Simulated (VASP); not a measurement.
# SbC30 (a cell with a defect) in VASP: a series of runs

Runs on SbC30 (a cell with a defect). Level: PBE. Tasks: single point.

Program: VASP 6.6.1. These are calculated values, not measurements. Logs are shortened: lines on timing, memory, paths and dates and some standing lists are left out, and cuts for length are marked.

**1. The cell of the first run**

The cell holds a defect, 31 atoms: a = 6.186 Å, b = 6.186 Å, c = 6.186 Å, α = 109.47°, β = 109.47°, γ = 109.47°.

**2. Single point, PBE, collinear spin**

Input file INCAR:

```
SYSTEM = SbC30
ALGO     = Normal         ! electronic algorithm
EDIFF    = 1E-6           ! SCF threshold, eV
ENCUT    = 520            ! plane-wave cutoff, eV
GGA      = PE             ! functional
GGA_COMPAT= .FALSE.      
ISIF     = 2              ! what is computed and relaxed
ISMEAR   = 0              ! smearing method
ISPIN    = 2              ! spin polarisation
LASPH    = .TRUE.         ! aspherical terms in the spheres
LCHARG   = .FALSE.        ! write CHGCAR
LORBIT   = 11             ! projections on sites
LREAL    = Auto         
LWAVE    = .FALSE.        ! write WAVECAR
MAGMOM   = 0 0 0.01 0.01 0.01 0.01 0.01 0.07 0.01 0.01 0.07 0.01 0 0.01 0.07 0 0.01 0.07 0.01 0.01 0.07 0.07 0.01 0.01 0.01 0.01 0 0 0.01 0.01 0.01 ! initial moments
NBANDS   = 88             ! bands
NELM     = 200            ! most SCF steps
NUPDOWN  = 1.0            ! fixed moment
PREC     = Accurate       ! precision mode
SIGMA    = 0.01           ! smearing width, eV
```

Input file KPOINTS:

```
Automatic mesh
0
Gamma
  1 1 1
  0.25 0.25 0.25
```

Input file POSCAR:

```
SbC30
1.0
   -3.5716218700      3.5716218700      3.5716218700
    3.5716218700     -3.5716218700      3.5716218700
    3.5716218700      3.5716218700     -3.5716218700
C Sb
30 1
Direct
    0.0043317804      0.0041811279      0.0043317804
    0.0043317804      0.2543317804      0.7541811279
   -0.0002289869      0.5020080790      0.5071709930
   -0.0002289869      0.7571709930      0.2520080790
    0.2552950337      0.0054007385      0.7554007385
    0.2520080790      0.2497710131      0.5071709930
    0.2520080790      0.7571709930     -0.0002289869
    0.4990397094      0.0261553861      0.4990397094
    0.5071709930      0.2497710131      0.2520080790
    0.5071709930      0.5020080790     -0.0002289869
    0.4990397094      0.7490397094      0.7761553861
    0.7554007385      0.0054007385      0.2552950337
    0.7541811279      0.2543317804      0.0043317804
    0.7554007385      0.5052950337      0.7554007385
    0.7761553861      0.7490397094      0.4990397094
    0.0038746463      0.0037259575      0.7537259575
    0.0026560948      0.2526560948      0.5027655936
   -0.0181052011      0.5090276826      0.2590276826
    0.0026560948      0.7527655936      0.0026560948
    0.2509053371      0.0082960517      0.5060661989
    0.2590276826      0.2318947989      0.2590276826
    0.2590276826      0.5090276826     -0.0181052011
    0.2509053371      0.7560661989      0.7582960517
    0.5060661989      0.0082960517      0.2509053371
    0.5027655936      0.2526560948      0.0026560948
    0.5060661989      0.5009053371      0.7582960517
    0.7537259575      0.0037259575      0.0038746463
    0.7537259575      0.2538746463      0.7537259575
    0.7582960517      0.5009053371      0.5060661989
    0.7582960517      0.7560661989      0.2509053371
    0.3790341413      0.6290341413      0.3790341413
```

Potentials or basis: VASP PAW PBE potentials, release 64 (C, Sb).

The run is started by

```
cat potpaw_PBE.64/C/POTCAR potpaw_PBE.64/Sb/POTCAR > POTCAR
mpirun -np 1 vasp_std > vasp.out
```

OUTCAR:

```text
SYSTEM = SbC30
   EDIFF = 1E-6
   ENCUT = 520
   GGA = PE
   ISIF = 2
   ISMEAR = 0
   ISPIN = 2
   LASPH = .TRUE.
   LORBIT = 11
   LREAL = Auto
   NELM = 200
   NUPDOWN = 1.0
   PREC = Accurate

 ion  position               nearest neighbor table
   1  0.004  0.004  0.004-  21 1.53  16 1.55  27 1.55  19 1.55
   2  0.004  0.254  0.754-  22 1.53  16 1.55  28 1.55  17 1.55
   3  1.000  0.502  0.507-  29 1.49  18 1.52  17 1.54  23 1.56  31 2.68
   4  1.000  0.757  0.252-  30 1.49  18 1.52  19 1.54  20 1.56  31 2.68
   5  0.255  0.005  0.755-  25 1.53  23 1.54  20 1.54  16 1.55
   6  0.252  0.250  0.507-  20 1.49  21 1.52  17 1.54  26 1.56  31 2.68
   7  0.252  0.757  1.000-  23 1.49  22 1.52  19 1.54  24 1.56  31 2.68
   8  0.499  0.026  0.499-  20 1.52  24 1.52  28 1.53  31 2.08
   9  0.507  0.250  0.252-  24 1.49  21 1.52  25 1.54  29 1.56  31 2.68
  10  0.507  0.502  1.000-  26 1.49  22 1.52  25 1.54  30 1.56  31 2.68
  11  0.499  0.749  0.776-  23 1.52  26 1.52  27 1.53  31 2.08
  12  0.755  0.005  0.255-  17 1.53  24 1.54  30 1.54  27 1.55
  13  0.754  0.254  0.004-  18 1.53  27 1.55  28 1.55  25 1.55
  14  0.755  0.505  0.755-  19 1.53  26 1.54  29 1.54  28 1.55
  15  0.776  0.749  0.499-  29 1.52  30 1.52  16 1.53  31 2.08
  16  0.004  0.004  0.754-  15 1.53   2 1.55   1 1.55   5 1.55
  17  0.003  0.253  0.503-  12 1.53   6 1.54   3 1.54   2 1.55
  18  0.982  0.509  0.259-   3 1.52   4 1.52  13 1.53  31 2.08
  19  0.003  0.753  0.003-  14 1.53   7 1.54   4 1.54   1 1.55
  20  0.251  0.008  0.506-   6 1.49   8 1.52   5 1.54   4 1.56  31 2.68
  21  0.259  0.232  0.259-   6 1.52   9 1.52   1 1.53  31 2.08
  22  0.259  0.509  0.982-   7 1.52  10 1.52   2 1.53  31 2.08
  23  0.251  0.756  0.758-   7 1.49  11 1.52   5 1.54   3 1.56  31 2.68
  24  0.506  0.008  0.251-   9 1.49   8 1.52  12 1.54   7 1.56  31 2.68
  25  0.503  0.253  0.003-   5 1.53  10 1.54   9 1.54  13 1.55
  26  0.506  0.501  0.758-  10 1.49  11 1.52  14 1.54   6 1.56  31 2.68
  27  0.754  0.004  0.004-  11 1.53   1 1.55  13 1.55  12 1.55
  28  0.754  0.254  0.754-   8 1.53   2 1.55  13 1.55  14 1.55
  29  0.758  0.501  0.506-   3 1.49  15 1.52  14 1.54   9 1.56  31 2.68
  30  0.758  0.756  0.251-   4 1.49  15 1.52  12 1.54  10 1.56  31 2.68
  31  0.379  0.629  0.379-   8 2.08  15 2.08  11 2.08  18 2.08  21 2.08  22 2.08  20 2.68  23 2.68
                            24 2.68  26 2.68  29 2.68  30 2.68  10 2.68   6 2.68   7 2.68   3 2.68

  LATTYP: Found a body centered cubic cell.
 ALAT       =     7.1432437400

  Lattice vectors:

 A1 = (  -3.5716218700,   3.5716218700,   3.5716218700)
 A2 = (   3.5716218700,  -3.5716218700,   3.5716218700)
 A3 = (   3.5716218700,   3.5716218700,  -3.5716218700)

Analysis of symmetry for initial positions (statically):
=====================================================================
 Subroutine PRICEL returns:
 Original cell was already a primitive cell.

[... 220 lines left out ...]

 E-fermi :  11.4593     XC(G=0): -13.2912

 val. band max:       11.4592872906   @ k =   0.2500   0.2500   0.2500
 cond. band min:      11.4592873035   @ k =   0.2500   0.2500   0.2500
 fundamental gap:      0.0000000129
 Fermi energy:        11.2583430489

 spin component 1

 k-point     1 :       0.2500    0.2500    0.2500
  band No.  band energies     occupation
      1      -9.5875      1.00000
      2      -9.5875      1.00000
      3      -9.3557      1.00000
      4      -8.7185      1.00000
      5      -5.4937      1.00000
      6      -5.3558      1.00000
[... 66 lines left out ...]
     73      16.9427      0.00000
     74      17.2196      0.00000
 Fermi energy:        11.4592872970

 spin component 2

 k-point     1 :       0.2500    0.2500    0.2500
  band No.  band energies     occupation
      1      -9.5476      1.00000
      2      -9.5476      1.00000
      3      -9.3144      1.00000
      4      -8.6676      1.00000
      5      -5.4600      1.00000
      6      -5.3095      1.00000
[... 66 lines left out ...]
     73      16.9907      0.00000
     74      17.2561      0.00000
 [bands above 74 left out]

------------------------ aborting loop because EDIFF is reached ----------------------------------------

  FORCE on cell =-STRESS in cart. coord.  units (eV):
  Direction    XX          YY          ZZ          XY          YZ          ZX
  --------------------------------------------------------------------------------------
  -------------------------------------------------------------------------------------
  Total       30.0980089     30.0980089     30.0980089    -14.8980200    -14.8980200    -14.8980200
  in kB      264.6012772    264.6012772    264.6012772   -130.9732862   -130.9732862   -130.9732862
  external PRESSURE =     264.6012772 kB  Pullay stress =       0.0000000 kB

 VOLUME and BASIS-vectors are now :
 -----------------------------------------------------------------------------
  energy-cutoff  :      520.00
  volume of cell :      182.25
      direct lattice vectors                 reciprocal lattice vectors
    -3.571621870  3.571621870  3.571621870     0.000000000  0.139992423  0.139992423
     3.571621870 -3.571621870  3.571621870     0.139992423  0.000000000  0.139992423
     3.571621870  3.571621870 -3.571621870     0.139992423  0.139992423  0.000000000

 POSITION                                       TOTAL-FORCE (eV/Angst)
 -----------------------------------------------------------------------------------
      0.01493      0.01601      0.01493         0.016352      0.003812      0.016352
      3.58656      1.80074     -1.76980         0.016352      0.016352      0.003812
      0.03360      3.58924      3.55236        -0.011697      0.013357      0.020115
      0.03360      1.76655      5.37505        -0.011697      0.020115      0.013357
      1.80548      3.59053     -1.76690        -0.002021     -0.002289     -0.002289
      1.80343      1.81941     -0.01926         0.013357     -0.011697      0.020115
[... 23 lines left out ...]
      0.88817      0.90410      4.51259         0.005967     -0.013454     -0.023554
      2.24667      0.46086      2.24667        -0.006820     -0.006820     -0.006820
 -----------------------------------------------------------------------------------
    total drift:                                0.084115      0.084115      0.084115

  FREE ENERGIE OF THE ION-ELECTRON SYSTEM (eV)
  ---------------------------------------------------
  free  energy   TOTEN  =      -264.8418600844 eV

  energy  without entropy=     -264.8362181885  energy(sigma->0) =     -264.83903914

 total charge

# of ion       s       p       d       tot
------------------------------------------
    1        0.822   1.743   0.000   2.565
    2        0.822   1.743   0.000   2.565
    3        0.832   1.785   0.000   2.617
    4        0.832   1.785   0.000   2.617
    5        0.826   1.766   0.000   2.592
    6        0.832   1.785   0.000   2.617
[... 23 lines left out ...]
   30        0.832   1.785   0.000   2.617
   31        1.055   1.465   0.284   2.804
--------------------------------------------------
tot         25.928  54.686   0.284  80.897

 magnetization (x)

# of ion       s       p       d       tot
------------------------------------------
    1       -0.000   0.002   0.000   0.002
    2       -0.000   0.002   0.000   0.002
    3        0.000   0.010   0.000   0.010
    4        0.000   0.010   0.000   0.010
    5        0.001   0.013   0.000   0.013
    6        0.000   0.010   0.000   0.010
[... 23 lines left out ...]
   30        0.000   0.010   0.000   0.010
   31       -0.007  -0.012   0.049   0.030
--------------------------------------------------
tot          0.031   0.626   0.049   0.706
```

It took 3.6 min on 1 thread of Intel Xeon 8259CL, shared host; peak memory 0.39 GiB.

What came out:

| Quantity | Value |
| --- | --- |
| Free energy | -264.8419 eV |
| Pressure | 26.5 GPa |
| Largest force | 0.126 eV/Å |
| Net moment | 1.00 μB per cell |
| Site moments | C +0.00, +0.01, +0.08 (each value once); Sb +0.03 μB |
| Valence electrons inside the program's atomic spheres | C 2.56, 2.62, 2.59 (each value once); Sb 2.80 |

Forces on the atoms (eV/Å):
```
C    0.016  0.004  0.016
C    0.016  0.016  0.004
C   -0.012  0.013  0.020
C   -0.012  0.020  0.013
C   -0.002 -0.002 -0.002
C    0.013 -0.012  0.020
C    0.013  0.020 -0.012
C    0.086 -0.031  0.086
C    0.020 -0.012  0.013
C    0.020  0.013 -0.012
C    0.086  0.086 -0.031
C   -0.002 -0.002 -0.002
C    0.004  0.016  0.016
C   -0.002 -0.002 -0.002
C   -0.031  0.086  0.086
C    0.004 -0.009 -0.009
C    0.005  0.005  0.007
C    0.019 -0.084 -0.084
C    0.005  0.007  0.005
C   -0.024  0.006 -0.013
C   -0.084  0.019 -0.084
C   -0.084 -0.084  0.019
C   -0.024 -0.013  0.006
C   -0.013  0.006 -0.024
C    0.007  0.005  0.005
C   -0.013 -0.024  0.006
C   -0.009 -0.009  0.004
C   -0.009  0.004 -0.009
C    0.006 -0.024 -0.013
C    0.006 -0.013 -0.024
Sb  -0.007 -0.007 -0.007
```

Stress tensor (GPa, compression positive):
```
 26.46 -13.10 -13.10
-13.10  26.46 -13.10
-13.10 -13.10  26.46
```

Caveat: the k points lie up to 1.24 Å⁻¹ apart, too coarse for converged energies, forces and pressures; spin-orbit coupling is left out, which moves the levels of the heavy elements; the total moment is fixed, so each spin has its own Fermi level and the state may be an excited one.

**3. Single point, PBE, collinear spin**

Input file INCAR:

```
SYSTEM = SbC30
PREC = Accurate ; ENCUT = 520
EDIFF = 1E-6 ; ISMEAR = -1
SIGMA = 0.01 ; LREAL = Auto
LASPH = .True. ; NELM = 200
ALGO = Normal ; ISIF = 2
LWAVE = .False. ; LCHARG = .False.
ISPIN = 2 ; MAGMOM = 0.02 0.02 0.02 0.02 0.03 0.02 0.02 0.12 0.02 0.02 0.12 0.03 0.02 0.03 0.12 0.02 0.03 0.12 0.03 0.02 0.12 0.12 0.02 0.02 0.03 0.02 0.02 0.02 0.02 0.02 0.22
LORBIT = 11 ; NUPDOWN = 3.0
GGA = PE ; NBANDS = 88
NELECT = 127.0 ; GGA_COMPAT = .False.
```

KPOINTS is that of step 2.

Input file POSCAR:

```
SbC30
1.0
   -3.5716218700      3.5716218700      3.5716218700
    3.5716218700     -3.5716218700      3.5716218700
    3.5716218700      3.5716218700     -3.5716218700
C Sb
30 1
Direct
    0.0045644488      0.0001328475      0.0045644488
    0.0045644488      0.2545644488      0.7501328475
   -0.0012925644      0.5002771133      0.5025375317
   -0.0012925644      0.7525375317      0.2502771133
    0.2576490352      0.0057455180      0.7557455180
    0.2502771133      0.2487074356      0.5025375317
    0.2502771133      0.7525375317     -0.0012925644
    0.5066602568      0.0374679965      0.5066602568
    0.5025375317      0.2487074356      0.2502771133
    0.5025375317      0.5002771133     -0.0012925644
    0.5066602568      0.7566602568      0.7874679965
    0.7557455180      0.0057455180      0.2576490352
    0.7501328475      0.2545644488      0.0045644488
    0.7557455180      0.5076490352      0.7557455180
    0.7874679965      0.7566602568      0.5066602568
    0.0079466223      0.0035088165      0.7535088165
    0.0023101632      0.2523101632      0.5003907656
   -0.0293849621      0.5013943557      0.2513943557
    0.0023101632      0.7503907656      0.0023101632
    0.2555071883      0.0093595487      0.5077661837
    0.2513943557      0.2206150379      0.2513943557
    0.2513943557      0.5013943557     -0.0293849621
    0.2555071883      0.7577661837      0.7593595487
    0.5077661837      0.0093595487      0.2555071883
    0.5003907656      0.2523101632      0.0023101632
    0.5077661837      0.5055071883      0.7593595487
    0.7535088165      0.0035088165      0.0079466223
    0.7535088165      0.2579466223      0.7535088165
    0.7593595487      0.5055071883      0.5077661837
    0.7593595487      0.7577661837      0.2555071883
    0.3791205744      0.6291205744      0.3791205744
```

Potentials or basis: VASP PAW PBE potentials, release 64 (C, Sb).

The run is started by

```
cat potpaw_PBE.64/C/POTCAR potpaw_PBE.64/Sb/POTCAR > POTCAR
mpirun -np 1 vasp_std > vasp.out
```

Wall time 3.6 min (1 thread of Intel Xeon 8259CL, shared host); peak memory 0.39 GiB.

It converged, with:

```yaml
Free_energy: -234.0391 eV
Largest_force: 0.084 eV/Å
Net_moment: 3.00 μB per cell
Site_moments: C +0.02, +0.03, +0.14 (each value once); Sb +0.38 μB
Valence_electrons_inside_the_program's_atomic_spheres: C 2.60, 2.62, 2.63, 2.68 (each value once); Sb 2.90
```

Forces in eV/Å, atoms in the order of the input:
```
C    0.001 -0.019  0.001
C    0.001  0.001 -0.019
C   -0.006  0.017  0.019
C   -0.006  0.019  0.017
C   -0.009  0.007  0.007
C    0.017 -0.006  0.019
C    0.017  0.019 -0.006
C    0.056 -0.015  0.056
C    0.019 -0.006  0.017
C    0.019  0.017 -0.006
C    0.056  0.056 -0.015
C    0.007  0.007 -0.009
C   -0.019  0.001  0.001
C    0.007 -0.009  0.007
C   -0.015  0.056  0.056
C    0.018  0.000  0.000
C   -0.002 -0.002  0.012
C    0.019 -0.058 -0.058
C   -0.002  0.012 -0.002
C   -0.026  0.009 -0.018
C   -0.058  0.019 -0.058
C   -0.058 -0.058  0.019
C   -0.026 -0.018  0.009
C   -0.018  0.009 -0.026
C    0.012 -0.002 -0.002
C   -0.018 -0.026  0.009
C    0.000  0.000  0.018
C    0.000  0.018  0.000
C    0.009 -0.026 -0.018
C    0.009 -0.018 -0.026
Sb  -0.007 -0.007 -0.007
```

Caveat: the k points lie up to 1.24 Å⁻¹ apart, too coarse for converged energies, forces and pressures; the cell carries a net charge on a neutralising background, which shifts energy and pressure; the cell is charged against a uniform background, so pressure and absolute levels hang on convention; the moment is held away from its start; spin-orbit coupling is left out, which moves the levels of the heavy elements; the total moment is fixed, so each spin has its own Fermi level and the state may be an excited one.
